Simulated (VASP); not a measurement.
# TiNi (Pm-3m) in VASP: notebook

TiNi is run at these levels: LDA; tasks: single point.

Everything below comes from runs of VASP 6.6.1. Logs are shortened: lines on timing, memory, paths and dates and some standing lists are left out, and cuts for length are marked.

## (1) The cell of the first run

It takes space group Pm-3m (No. 221, cubic). The conventional cell has a = 2.988 Å, b = 2.988 Å, c = 2.988 Å, α = 90.00°, β = 90.00°, γ = 90.00°. Ti (site symmetry m-3m) has 8 Ni at 2.59 Å and 6 Ti at 2.99 Å within 3.4 Å. Ni (site symmetry m-3m) has 8 Ti at 2.59 Å and 6 Ni at 2.99 Å within 3.4 Å.

## (2) Single point, LDA, collinear spin, ferromagnetic start

INCAR

```
SYSTEM = TiNi
  PREC = Accurate
  ENCUT = 600
  EDIFF = 1E-6
  ISMEAR = -1
  SIGMA = 0.05
  LREAL = .False.
  LASPH = .True.
  NELM = 200
  ALGO = Normal
  ISIF = 2
  LWAVE = .False.
  LCHARG = .False.
  ISPIN = 2
  MAGMOM = 0 1.5
  LORBIT = 11
  LMAXMIX = 4
  NBANDS = 22
  GGA_COMPAT = .False.
```

KPOINTS

```
regular mesh
0
Gamma
  9 9 9
  0 0 0
```

POSCAR

```
TiNi
1.0
    2.9880660000      0.0000000000      0.0000000000
    0.0000000000      2.9880660000      0.0000000000
    0.0000000000      0.0000000000      2.9880660000
Ti Ni
1 1
Direct
    0.5000000000      0.5000000000      0.5000000000
    0.0000000000      0.0000000000      0.0000000000
```

Potentials or basis: VASP PAW LDA potentials, release 64 (Ti_sv, Ni).

On the command line:

```bash
$ cat potpaw_LDA.64/Ti_sv/POTCAR potpaw_LDA.64/Ni/POTCAR > POTCAR
$ mpirun -np 1 vasp_std > vasp.out
```

OUTCAR:

```text
SYSTEM = TiNi
   PREC = Accurate
   ENCUT = 600
   EDIFF = 1E-6
   ISMEAR = -1
   LREAL = .False.
   LASPH = .True.
   NELM = 200
   ISIF = 2
   ISPIN = 2
   LORBIT = 11

 ion  position               nearest neighbor table
   1  0.500  0.500  0.500-   2 2.59   2 2.59   2 2.59   2 2.59   2 2.59   2 2.59   2 2.59   2 2.59

   2  0.000  0.000  0.000-   1 2.59   1 2.59   1 2.59   1 2.59   1 2.59   1 2.59   1 2.59   1 2.59

  LATTYP: Found a simple cubic cell.
 ALAT       =     2.9880660000

  Lattice vectors:

 A1 = (   2.9880660000,   0.0000000000,   0.0000000000)
 A2 = (   0.0000000000,   2.9880660000,   0.0000000000)
 A3 = (   0.0000000000,   0.0000000000,   2.9880660000)

Analysis of symmetry for initial positions (statically):
=====================================================================
 Subroutine PRICEL returns:
 Original cell was already a primitive cell.

 Routine SETGRP: Setting up the symmetry group for a
 simple cubic supercell.

 Subroutine GETGRP returns: Found 48 space group operations
 (whereof 48 operations were pure point group operations)
 out of a pool of 48 trial point group operations.

The static configuration has the point symmetry O_h .

Analysis of symmetry for dynamics (positions and initial velocities):
=====================================================================
 Subroutine PRICEL returns:
 Original cell was already a primitive cell.

 Routine SETGRP: Setting up the symmetry group for a
 simple cubic supercell.

 Subroutine GETGRP returns: Found 48 space group operations
 (whereof 48 operations were pure point group operations)
 out of a pool of 48 trial point group operations.

The dynamic configuration has the point symmetry O_h .

Analysis of structural, dynamic, and magnetic symmetry:
=====================================================================
 Subroutine PRICEL returns:
 Original cell was already a primitive cell.

 Routine SETGRP: Setting up the symmetry group for a
 simple cubic supercell.

 Subroutine GETGRP returns: Found 48 space group operations
 (whereof 48 operations were pure point group operations)
 out of a pool of 48 trial point group operations.

The overall configuration has the point symmetry O_h .

 Subroutine INISYM returns: Found 48 space group operations
 (whereof 48 operations are pure point group operations),
 and found     1 'primitive' translations

[... 117 lines left out ...]
  Thomas-Fermi vector in A             =   2.642003
   LORBIT       =     11    0 simple, 1 ext, 2 COOP (PROOUT), +10 PAW based schemes
   GGA     = CA    functional components
   LHFCALC =     F    Hartree Fock is set to
   AEXX    =    0.0000 exact exchange contribution
   IVDW    =     0    specifies the selected vdW correction
   LEPSILON=     F    determine dielectric tensor
   LRPA    =     F    only Hartree local field effects (RPA)
 spin polarized calculation
  energy-cutoff  :      600.00
  volume of cell :       26.68
 maximum number of plane-waves:       905
 NGX is ok and might be reduce to    24

 number of electron      21.9999986 magnetization       0.0261787

 number of electron      21.9999986 magnetization      -0.0010410

 Free energy of the ion-electron system (eV)
  ---------------------------------------------------
  ext. energy  EPLUGINS =         0.00000000
  ---------------------------------------------------
  free energy    TOTEN  =       -15.85237258 eV

  energy without entropy =      -15.82281457  energy(sigma->0) =      -15.83759358

 E-fermi :   9.3759     XC(G=0): -12.8230

 val. band max:        9.3437154312   @ k =   0.3333   0.1111   0.1111
 cond. band min:       9.4004872164   @ k =   0.3333   0.2222   0.1111
 fundamental gap:      0.0567717853
 Fermi energy:         9.3759152732

 spin component 1

 k-point     1 :       0.0000    0.0000    0.0000
  band No.  band energies     occupation
      1     -47.0961      1.00000
      2     -23.5731      1.00000
      3     -23.5731      1.00000
      4     -23.5731      1.00000
      5       1.5978      1.00000
      6       5.4523      1.00000
[... 589 lines left out ...]
     21      25.8989      0.00000
     22      29.0869      0.00000

 [... further k-points ...]

 spin component 2

 k-point     1 :       0.0000    0.0000    0.0000
  band No.  band energies     occupation
      1     -47.0963      1.00000
      2     -23.5733      1.00000
      3     -23.5733      1.00000
      4     -23.5733      1.00000
      5       1.5977      1.00000
      6       5.4518      1.00000
[... 589 lines left out ...]
     21      25.8988      0.00000
     22      29.0868      0.00000

 [... further k-points ...]

------------------------ aborting loop because EDIFF is reached ----------------------------------------

  FORCE on cell =-STRESS in cart. coord.  units (eV):
  Direction    XX          YY          ZZ          XY          YZ          ZX
  --------------------------------------------------------------------------------------
  -------------------------------------------------------------------------------------
  Total       -1.4728858     -1.4728858     -1.4728858      0.0000000      0.0000000      0.0000000
  in kB      -88.4522955    -88.4522955    -88.4522955      0.0000000      0.0000000      0.0000000
  external PRESSURE =     -88.4522955 kB  Pullay stress =       0.0000000 kB

 VOLUME and BASIS-vectors are now :
 -----------------------------------------------------------------------------
  energy-cutoff  :      600.00
  volume of cell :       26.68
      direct lattice vectors                 reciprocal lattice vectors
     2.988066000  0.000000000  0.000000000     0.334664629  0.000000000  0.000000000
     0.000000000  2.988066000  0.000000000     0.000000000  0.334664629  0.000000000
     0.000000000  0.000000000  2.988066000     0.000000000  0.000000000  0.334664629

 POSITION                                       TOTAL-FORCE (eV/Angst)
 -----------------------------------------------------------------------------------
      1.49403      1.49403      1.49403         0.000000      0.000000      0.000000
      0.00000      0.00000      0.00000         0.000000      0.000000      0.000000
 -----------------------------------------------------------------------------------
    total drift:                                0.000000      0.000000     -0.000000

  FREE ENERGIE OF THE ION-ELECTRON SYSTEM (eV)
  ---------------------------------------------------
  free  energy   TOTEN  =       -15.8523725831 eV

  energy  without entropy=      -15.8228145741  energy(sigma->0) =      -15.83759358

 total charge

# of ion       s       p       d       tot
------------------------------------------
    1        2.242   6.161   1.882  10.285
    2        0.586   0.474   8.337   9.397
--------------------------------------------------
tot          2.828   6.635  10.219  19.682

 magnetization (x)

# of ion       s       p       d       tot
------------------------------------------
    1       -0.000  -0.000  -0.000  -0.000
    2       -0.000  -0.000  -0.000  -0.000
--------------------------------------------------
tot         -0.000  -0.000  -0.001  -0.001
```

OSZICAR:

```text
N       E                     dE             d eps       ncg     rms          rms(c)
DAV:   1     0.189014666604E+03    0.18901E+03   -0.11134E+04  3184   0.141E+03
DAV:   2    -0.118841350258E+01   -0.19020E+03   -0.18147E+03  3110   0.339E+02
DAV:   3    -0.175672061027E+02   -0.16379E+02   -0.15906E+02  4666   0.940E+01
DAV:   4    -0.181235713297E+02   -0.55637E+00   -0.55501E+00  3380   0.152E+01
DAV:   5    -0.181398827227E+02   -0.16311E-01   -0.16308E-01  3732   0.240E+00    0.144E+01
DAV:   6    -0.166527821277E+02    0.14871E+01   -0.97851E+00  3510   0.464E+01    0.884E+00
DAV:   7    -0.173148921032E+02   -0.66211E+00   -0.12166E+01  3738   0.383E+01    0.170E+01
DAV:   8    -0.158675638384E+02    0.14473E+01   -0.92544E+00  3562   0.266E+01    0.176E+00
DAV:   9    -0.158571594604E+02    0.10404E-01   -0.20782E-01  4426   0.468E+00    0.135E+00
DAV:  10    -0.158543765478E+02    0.27829E-02   -0.23608E-02  3748   0.161E+00    0.755E-01
DAV:  11    -0.158528846236E+02    0.14919E-02   -0.29657E-03  4244   0.581E-01    0.319E-01
DAV:  12    -0.158524769392E+02    0.40768E-03   -0.99628E-04  4062   0.301E-01    0.141E-01
DAV:  13    -0.158523806150E+02    0.96324E-04   -0.35215E-04  4334   0.159E-01    0.453E-02
DAV:  14    -0.158523750061E+02    0.56089E-05   -0.23937E-05  3742   0.462E-02    0.202E-02
DAV:  15    -0.158523731876E+02    0.18184E-05   -0.33436E-06  3310   0.173E-02    0.117E-02
DAV:  16    -0.158523725831E+02    0.60451E-06   -0.58514E-07  1786   0.703E-03
   1 F= -.15852373E+02 E0= -.15837594E+02  d E =-.295580E-01  mag=    -0.0004
```

stdout:

```text
POSCAR found type information on POSCAR TiNi
 POSCAR found :  2 types and       2 ions
 scaLAPACK will be used
 LDA part: xc-table for (Slater(with rela. corr.)+CA(PZ))
 , standard interpolation
 POSCAR, INCAR and KPOINTS ok, starting setup
 FFT: planning ... GRIDC
 FFT: planning ... GRID_SOFT
 FFT: planning ... GRID
 WAVECAR not read
 entering main loop
```

Run time: 34 s. Hardware: 1 thread of Intel Xeon 8481C, shared host; peak memory 0.16 GiB.

Results:

```
Free energy                                           : -15.8524 eV
Pressure                                              : -8.8 GPa
Band gap on the k mesh                                : zero (filled and empty bands overlap)
Net moment                                            : 0.00 μB per cell
Valence electrons inside the program's atomic spheres : Ti 10.29; Ni 9.40
```

Levels at points of the mesh, in eV from the Fermi level:
Spin up:
```
           k point  band 8  band 9  band 10  band 11  band 12  band 13  band 14  band 15
(0.00, 0.00, 0.00)   -2.04   -2.04    -2.04     0.42     0.42     2.58     2.58     2.58
```
Spin down:
```
           k point  band 8  band 9  band 10  band 11  band 12  band 13  band 14  band 15
(0.00, 0.00, 0.00)   -2.04   -2.04    -2.04     0.42     0.42     2.58     2.58     2.58
```

Caveat: the cell stands under tension; the moments typed at the start vanished in this run.

## (3) Single point, LDA, collinear spin, ferromagnetic start

This run uses another cell than the first one, of 12.01 Å³/atom.

INCAR

```
  ALGO = Normal
  EDIFF = 1E-6
  ENCUT = 600
  GGA_COMPAT = F
  ISIF = 2
  ISMEAR = -1
  ISPIN = 2
  LASPH = T
  LCHARG = F
  LMAXMIX = 4
  LORBIT = 11
  LREAL = F
  LWAVE = F
  MAGMOM = 0 1.5
  NBANDS = 22
  NELM = 200
  PREC = Accurate
  SIGMA = 0.05
```

KPOINTS

```
k-points
0
Gamma
  9 9 9
```

POSCAR

```
TiNi
1.0
    2.8849460035      0.0000000000      0.0000000000
    0.0000000000      2.8849460035      0.0000000000
    0.0000000000      0.0000000000      2.8849460035
Ti Ni
1 1
Direct
    0.5000000000      0.5000000000      0.5000000000
    0.0000000000      0.0000000000      0.0000000000
```

Potentials or basis: VASP PAW LDA potentials, release 64 (Ti_sv, Ni).

On the command line:

```bash
$ cat potpaw_LDA.64/Ti_sv/POTCAR potpaw_LDA.64/Ni/POTCAR > POTCAR
$ mpirun -np 1 vasp_std > vasp.out
```

Wall time 28 s (1 thread of Intel Xeon 8481C, shared host); peak memory 0.16 GiB.

The run converged. Its results:

```
Free energy                                           : -15.8435 eV
Pressure                                              : 11.1 GPa
Band gap on the k mesh                                : zero (filled and empty bands overlap)
Net moment                                            : 0.00 μB per cell
Valence electrons inside the program's atomic spheres : Ti 10.45; Ni 9.57
```

Levels at points of the mesh, in eV from the Fermi level:
Spin up:
```tsv
k point	band 8	band 9	band 10	band 11	band 12	band 13	band 14	band 15
(0.00, 0.00, 0.00)	-2.34	-2.34	-2.34	0.45	0.45	2.95	2.95	2.95
```
Spin down:
| k point | band 7 | band 8 | band 9 | band 10 | band 11 | band 12 | band 13 | band 14 | band 15 | band 16 |
| --- | --- | --- | --- | --- | --- | --- | --- | --- | --- | --- |
| (0.00, 0.00, 0.00) | -4.56 | -2.34 | -2.34 | -2.34 | 0.45 | 0.45 | 2.95 | 2.95 | 2.95 | 9.41 |

Caveat: the cell stands under pressure; the moments typed at the start vanished in this run.

The gap in the log of VASP goes by the Fermi energy; the results here count the filled bands.